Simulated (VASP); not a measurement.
A run of VASP 6.6.1:

The input INCAR:

```
SYSTEM = MoW4
  ALGO = Normal
  EDIFF = 1E-6
  ENCUT = 500
  GGA = PE
  GGA_COMPAT = .FALSE.
  ISIF = 2
  ISMEAR = 0
  LASPH = .TRUE.
  LCHARG = .FALSE.
  LREAL = .FALSE.
  LWAVE = .FALSE.
  NBANDS = 43
  NELM = 120
  PREC = Accurate
  SIGMA = 0.1
```

Contents of KPOINTS:

```
k-points
0
G
  6 6 6
  0 0 0
```

The input POSCAR:

```
MoW4
1.0
    2.2414822825      1.2941203992      4.6126617525
   -2.2414822825      1.2941203992      4.6126617525
    0.0000000000     -2.5882407983      4.6126617525
Mo W
1 4
Direct
    0.0000000000      0.0000000000      0.0000000000
    0.4000103540      0.4000103540      0.4000103540
    0.2000930254      0.2000930254      0.2000930254
    0.7999069746      0.7999069746      0.7999069746
    0.5999896460      0.5999896460      0.5999896460
```

Potentials or basis: VASP PAW PBE potentials, release 64 (Mo_sv, W_sv).

Run with:

```sh
$ cat potpaw_PBE.64/Mo_sv/POTCAR potpaw_PBE.64/W_sv/POTCAR > POTCAR
$ mpirun -np 1 vasp_std > vasp.out
```

Hardware: 1 thread of Intel Xeon 8481C, on a shared host.

Q: Estimate the wall time of this run.

A: Wall time 2.1 min on 1 thread of Intel Xeon 8481C (shared host), peak memory 0.28 GiB. Counts: scf iterations 13, k points 32.
